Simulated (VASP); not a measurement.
A run of VASP 6.6.1:

The input INCAR:

```
SYSTEM = Cs3Bi
PREC     = Accurate       ! precision mode
ENCUT    = 500            ! plane-wave cutoff, eV
EDIFF    = 1E-6           ! SCF threshold, eV
ISMEAR   = -1             ! smearing method
SIGMA    = 0.1            ! smearing width, eV
LREAL    = .FALSE.        ! projectors in reciprocal space
LASPH    = .TRUE.         ! aspherical terms in the spheres
NELM     = 120            ! most SCF steps
ALGO     = Normal         ! electronic algorithm
ISIF     = 2              ! what is computed and relaxed
LWAVE    = .FALSE.        ! write WAVECAR
LCHARG   = .TRUE.         ! write CHGCAR
GGA      = B5             ! functional
ALDAX    = 1.0          
AGGAX    = 1.0          
AGGAC    = 1.0          
ALDAC    = 0.0          
IVDW     = 12             ! dispersion correction
VDW_S6   = 1.0          
VDW_S8   = 2.6996       
VDW_A1   = 0.4298       
VDW_A2   = 4.2359       
LELF     = .TRUE.         ! ELF
LVHAR    = .TRUE.       
NBANDS   = 29             ! bands
GGA_COMPAT= .FALSE.
```

KPOINTS

```
regular mesh
0
G
  4 4 4
  0 0 0
```

Contents of POSCAR:

```
Cs3Bi
1.0
    0.0000000000      4.6328604735      4.6328604735
    4.6328604735      0.0000000000      4.6328604735
    4.6328604735      4.6328604735      0.0000000000
Cs Bi
3 1
Direct
    0.2500000000      0.2500000000      0.2500000000
    0.7500000000      0.7500000000      0.7500000000
    0.5000000000      0.5000000000      0.5000000000
    0.0000000000      0.0000000000      0.0000000000
```

Potentials or basis: VASP PAW PBE potentials, release 64 (Cs_sv, Bi_d).

Run with:

```console
$ cat potpaw_PBE.64/Cs_sv/POTCAR potpaw_PBE.64/Bi_d/POTCAR > POTCAR
$ mpirun -np 1 vasp_std > vasp.out
```

Hardware: 1 thread of Intel Xeon 8481C, with other jobs on the host.

Task: Estimate the wall time of this run.

Result: Wall time 3.9 min on 1 thread of Intel Xeon 8481C, on a shared host, peak memory 0.33 GiB. Counts: scf iterations 16, k points 8.
